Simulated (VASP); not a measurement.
# Sn (P6_3/mmc) in VASP: a series of runs

The runs below take Sn through single point, with PBEsol.

Everything below comes from runs of VASP 6.6.1. Logs are shortened: lines on timing, memory, paths and dates and some standing lists are left out, and cuts for length are marked.

## 1. The cell of the first run

It takes space group P6_3/mmc (No. 194, hexagonal). The conventional cell has a = 3.326 Å, b = 3.326 Å, c = 10.998 Å, α = 90.00°, β = 90.00°, γ = 120.00°. Within 4.4 Å of Sn (site symmetry -3m) lie 12 Sn at 3.33 to 3.35 Å. Sn (site symmetry -6m2) has 12 Sn at 3.33 to 3.35 Å within 4.4 Å.

This isn't the form of Sn at room conditions, which is tetragonal (white tin).

## 2. Single point, PBEsol

INCAR

```
ALGO     = Normal         # electronic algorithm
EDIFF    = 1E-6           # SCF threshold, eV
ENCUT    = 520            # plane-wave cutoff, eV
GGA      = PS             # functional
ISIF     = 2              # what is computed and relaxed
ISMEAR   = -1             # smearing method
LASPH    = True           # aspherical terms in the spheres
LCHARG   = False          # write CHGCAR
LREAL    = False          # projectors in reciprocal space
LWAVE    = False          # write WAVECAR
NBANDS   = 36             # bands
NELM     = 60             # most SCF steps
PREC     = Accurate       # precision mode
SIGMA    = 0.1            # smearing width, eV
```

KPOINTS

```
k-points
0
Gamma
  11 11 3
```

POSCAR

```
Sn
1.0
    3.3263952690      0.0000000000      0.0000000000
   -1.6631976345      2.8807428060      0.0000000000
    0.0000000000      0.0000000000     10.9978606590
Sn
4
Direct
    1.0000000000      1.0000000000      0.0000000000
    1.0000000000      1.0000000000      0.5000000000
    0.3333333333      0.6666666667      0.2500000000
    0.6666666667      0.3333333333      0.7500000000
```

Potentials or basis: VASP PAW PBE potentials, release 64 (Sn_d).

Started as:

```sh
$ cat potpaw_PBE.64/Sn_d/POTCAR > POTCAR
$ mpirun -np 1 vasp_std > vasp.out
```

OUTCAR:

```text
EDIFF = 1E-6
   ENCUT = 520
   GGA = PS
   ISIF = 2
   ISMEAR = -1
   LASPH = True
   LREAL = False
   NELM = 60
   PREC = Accurate

 ion  position               nearest neighbor table
   1  0.000  0.000  0.000-   3 3.35   4 3.35   4 3.35   3 3.35   4 3.35   3 3.35
   2  0.000  0.000  0.500-   3 3.35   4 3.35   4 3.35   3 3.35   4 3.35   3 3.35
   3  0.333  0.667  0.250-   1 3.35   2 3.35   1 3.35   2 3.35   1 3.35   2 3.35
   4  0.667  0.333  0.750-   1 3.35   2 3.35   1 3.35   2 3.35   1 3.35   2 3.35

  LATTYP: Found a hexagonal cell.
 ALAT       =     3.3263952690
 C/A-ratio  =     3.3062398692

  Lattice vectors:

 A1 = (   3.3263952690,   0.0000000000,   0.0000000000)
 A2 = (  -1.6631976345,   2.8807428060,   0.0000000000)
 A3 = (   0.0000000000,   0.0000000000,  10.9978606590)

Analysis of symmetry for initial positions (statically):
=====================================================================
 Subroutine PRICEL returns:
 Original cell was already a primitive cell.

 Routine SETGRP: Setting up the symmetry group for a
 hexagonal supercell.

 Subroutine GETGRP returns: Found 24 space group operations
 (whereof 12 operations were pure point group operations)
 out of a pool of 24 trial point group operations.

The static configuration has the point symmetry D_3d.
 The point group associated with its full space group is D_6h.

Analysis of symmetry for dynamics (positions and initial velocities):
=====================================================================
 Subroutine PRICEL returns:
 Original cell was already a primitive cell.

 Routine SETGRP: Setting up the symmetry group for a
 hexagonal supercell.

 Subroutine GETGRP returns: Found 24 space group operations
 (whereof 12 operations were pure point group operations)
 out of a pool of 24 trial point group operations.

The dynamic configuration has the point symmetry D_3d.
 The point group associated with its full space group is D_6h.

 Subroutine INISYM returns: Found 24 space group operations
 (whereof 12 operations are pure point group operations),
 and found     1 'primitive' translations

----------------------------------------------------------------------------------------

                                     Primitive cell

  volume of cell :     105.3869

  direct lattice vectors                    reciprocal lattice vectors
     3.326395269  0.000000000  0.000000000     0.300625728  0.173566345  0.000000000
[... 90 lines left out ...]
   EDIFF  = 0.1E-05   stopping-criterion for ELM
   LREAL  =      F    real-space projection
   EDIFFG = 0.1E-04   stopping-criterion for IOM
   NSW    =      0    number of steps for IOM
   IBRION =     -1    ionic relax: 0-MD 1-quasi-New 2-CG
   NFREE  =      0    steps in history (QN), initial steepest desc. (CG)
   ISIF   =      2    stress and relaxation
   ISYM   =      2    0-nonsym 1-usesym 2-fastsym
   POTIM  = 0.5000    time-step for ionic-motion
   TEBEG  =    0.0;   TEEND  =   0.0 temperature during run
   PSTRESS=    0.0 pullay stress
   NELECT =      56.0000    total number of electrons
   NUPDOWN=      -1.0000    fix difference up-down
   EMIN   =  10.00;   EMAX   =-10.00  energy-range for DOS
   EFERMI =   0.00;   METHOD = LEGACY
   ISMEAR =    -1;   SIGMA  =   0.10  broadening in eV -4-tet -1-fermi 0-gaus
   EFERMI_NEDOS =   21; number of points for ismear=-14 and -15
   IALGO  =     38    algorithm
   IMIX   =      4    mixing-type and parameters
     AMIX     =   0.40;   BMIX     =  1.00
     AMIX_MAG =   1.60;   BMIX_MAG =  1.00
  volume/ion in A,a.u.               =      26.35       177.80
  Fermi-wavevector in a.u.,A,eV,Ry     =   1.325995  2.505768 23.922628  1.758264
  Thomas-Fermi vector in A             =   2.455415
   LORBIT       =      0    0 simple, 1 ext, 2 COOP (PROOUT), +10 PAW based schemes
   GGA     = PS    functional components
   LHFCALC =     F    Hartree Fock is set to
   AEXX    =    0.0000 exact exchange contribution
   IVDW    =     0    specifies the selected vdW correction
   LEPSILON=     F    determine dielectric tensor
   LRPA    =     F    only Hartree local field effects (RPA)
 non-spin polarized calculation
  energy-cutoff  :      520.00
  volume of cell :      105.39
 maximum number of plane-waves:      2857
 NGX is ok and might be reduce to    28

 number of electron      55.9999991 magnetization

 Free energy of the ion-electron system (eV)
  ---------------------------------------------------
  ext. energy  EPLUGINS =         0.00000000
  ---------------------------------------------------
  free energy    TOTEN  =       -17.00185002 eV

  energy without entropy =      -16.94377322  energy(sigma->0) =      -16.97281162

 E-fermi :   8.3671     XC(G=0): -10.6506

 val. band max:        8.2686092619   @ k =   0.3636  -0.0000   0.3333
 cond. band min:       8.4125349011   @ k =   0.1818   0.1818   0.3333
 fundamental gap:      0.1439256392
 Fermi energy:         8.3671083584

 k-point     1 :       0.0000    0.0000    0.0000
  band No.  band energies     occupation
      1     -13.1324      2.00000
      2     -13.1305      2.00000
      3     -13.1158      2.00000
      4     -13.1158      2.00000
      5     -13.1048      2.00000
      6     -13.1048      2.00000
[... 925 lines left out ...]
     35      14.0049      0.00000
     36      14.8284      0.00000

 [... further k-points ...]

------------------------ aborting loop because EDIFF is reached ----------------------------------------

  FORCE on cell =-STRESS in cart. coord.  units (eV):
  Direction    XX          YY          ZZ          XY          YZ          ZX
  --------------------------------------------------------------------------------------
  -------------------------------------------------------------------------------------
  Total       -0.0552866     -0.0552866     -0.0628165      0.0000000      0.0000000     -0.0000000
  in kB       -0.8405114     -0.8405114     -0.9549869      0.0000000      0.0000000     -0.0000000
  external PRESSURE =      -0.8786699 kB  Pullay stress =       0.0000000 kB

 VOLUME and BASIS-vectors are now :
 -----------------------------------------------------------------------------
  energy-cutoff  :      520.00
  volume of cell :      105.39
      direct lattice vectors                 reciprocal lattice vectors
     3.326395269  0.000000000  0.000000000     0.300625728  0.173566345  0.000000000
    -1.663197634  2.880742806  0.000000000     0.000000000  0.347132690  0.000000000
     0.000000000  0.000000000 10.997860659     0.000000000  0.000000000  0.090926775

 POSITION                                       TOTAL-FORCE (eV/Angst)
 -----------------------------------------------------------------------------------
      0.00000      0.00000      0.00000        -0.000000      0.000000      0.000000
      0.00000      0.00000      5.49893        -0.000000      0.000000      0.000000
     -0.00000      1.92050      2.74947         0.000000     -0.000000      0.000000
      1.66320      0.96025      8.24840        -0.000000      0.000000      0.000000
 -----------------------------------------------------------------------------------
    total drift:                                0.000000     -0.000000      0.000000

  FREE ENERGIE OF THE ION-ELECTRON SYSTEM (eV)
  ---------------------------------------------------
  free  energy   TOTEN  =       -17.0018500210 eV

  energy  without entropy=      -16.9437732158  energy(sigma->0) =      -16.97281162
```

stdout:

```text
POSCAR found type information on POSCAR Sn
 POSCAR found :  1 types and       4 ions
 scaLAPACK will be used
 -----------------------------------------------------------------------------
|                                                                             |
|                                                                             |
|     You enforced a specific xc type in the INCAR file but a different       |
|     I HOPE YOU KNOW WHAT YOU ARE DOING!                                     |
|                                                                             |
 -----------------------------------------------------------------------------

 LDA part: xc-table for (Slater+PW92), standard interpolation
 POSCAR, INCAR and KPOINTS ok, starting setup
 FFT: planning ... GRIDC
 FFT: planning ... GRID_SOFT
 FFT: planning ... GRID
 WAVECAR not read
 entering main loop
```

Wall time 51 s (1 thread of Intel Xeon 6975P-C (Granite Rapids), shared host); peak memory 0.27 GiB.

Results:

```
Free energy            : -17.0019 eV
Pressure               : -0.1 GPa
Band gap on the k mesh : zero (bands 28 and 29 overlap by 7.97 eV)
```

Caveat: the PAW data sets were made with another functional, which shifts forces and pressure a little; spin-orbit coupling is left out, which moves the levels of the heavy elements.

## 3. Single point, PBEsol (23.19 Å³/atom)

This run uses another cell than the first one, of 23.19 Å³/atom.

INCAR

```
SYSTEM = Sn
  PREC = Accurate
  ENCUT = 520
  EDIFF = 1E-6
  ISMEAR = -1
  SIGMA = 0.1
  LREAL = .FALSE.
  LASPH = .TRUE.
  NELM = 100
  ALGO = Normal
  ISIF = 2
  LWAVE = .FALSE.
  LCHARG = .FALSE.
  GGA = PS
  NBANDS = 36
```

KPOINTS

```
regular mesh
0
G
  12 12 4
  0 0 0
```

POSCAR

```
Sn
1.0
    3.1876312689      0.0000000000      0.0000000000
   -1.5938156344      2.7605696568      0.0000000000
    0.0000000000      0.0000000000     10.5390735894
Sn
4
Direct
    1.0000000000      1.0000000000      0.0000000000
    1.0000000000      1.0000000000      0.5000000000
    0.3333333333      0.6666666667      0.2500000000
    0.6666666667      0.3333333333      0.7500000000
```

Potentials or basis: VASP PAW PBE potentials, release 64 (Sn_d).

Started as:

```sh
$ cat potpaw_PBE.64/Sn_d/POTCAR > POTCAR
$ mpirun -np 1 vasp_std > vasp.out
```

Run time: 53 s. Hardware: 1 thread of Intel Xeon 6975P-C (Granite Rapids), shared host; peak memory 0.28 GiB.

Results (log left out):

- Free energy: -16.6070 eV
- Pressure: 9.6 GPa
- Band gap on the k mesh: zero (bands 28 and 29 overlap by 9.99 eV)

Stress tensor (GPa, compression positive):
```
9.85 0.00 0.00
0.00 9.85 0.00
0.00 0.00 9.19
```

Levels at points of the mesh, in eV from the Fermi level:
| k point | band 26 | band 27 | band 28 | band 29 | band 30 | band 31 |
| --- | --- | --- | --- | --- | --- | --- |
| (0.00, 0.00, 0.00) | 1.01 | 1.01 | 6.89 | 6.89 | 7.77 | 7.77 |
| (0.50, 0.00, 0.00) | -4.93 | -2.08 | -1.86 | -0.57 | 0.42 | 2.37 |
| (0.00, 0.00, 0.50) | -2.93 | 5.47 | 5.47 | 7.16 | 7.16 | 7.16 |
| (0.50, 0.00, 0.50) | -3.88 | -3.44 | -3.44 | 1.51 | 1.51 | 2.78 |

Caveat: the cell stands under pressure; the PAW data sets were made with another functional, which shifts forces and pressure a little; spin-orbit coupling is left out, which moves the levels of the heavy elements.

The gap in the log of VASP goes by the Fermi energy; the results here count the filled bands.